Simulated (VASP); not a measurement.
Runs of VASP 6.6.1 on P. The structure is that of space group R-3m (No. 166), or close to it. The cells are those of the table. 

```csv
cell,gap on the mesh (eV),pressure (GPa),largest force (eV/Å)
"a = 3.774 Å, angles 53.5°, 2 atoms",none,1.3,0.18
"a = 3.665 Å, angles 58.0°, 2 atoms",none,-4.0,0.05
"a = 3.648 Å, angles 57.4°, 2 atoms",none,(b),0.17
"a = 3.704 Å, angles 57.4°, 2 atoms",none,-4.8,0.10
"a = 3.726 Å, angles 56.1°, 2 atoms",none,(a),0.15
```

Alike in all rows: task single point; level r2SCAN; potentials or basis VASP PAW PBE potentials, release 64 (P); no spin polarisation; k mesh 18 × 18 × 18; cutoff (eV) 520; smearing gaussian 0.15 eV.

Fill in the values left out.

(a) -3.0; (b) -1.1.

Caveats: the PAW data sets were made with another functional, which shifts forces and pressure a little; the stress differs along the axes, from -6 to 1 GPa (at least some runs); the stress differs along the axes, from -7 to -1 GPa (at least some runs).

A gap of «none» marks levels without a gap at the run's occupations.

Cost: 5 timed runs behind this (r2SCAN single point; inputs of 2 atoms) took 8.3 to 13 min of wall time each (median 9.5 min), on one MPI rank of Intel Xeon 8481C or Intel Xeon Platinum 8488C (Sapphire Rapids). Launch command: `mpirun -np 1 vasp_std > vasp.out`. The hosts were shared with other jobs, which can slow a run.
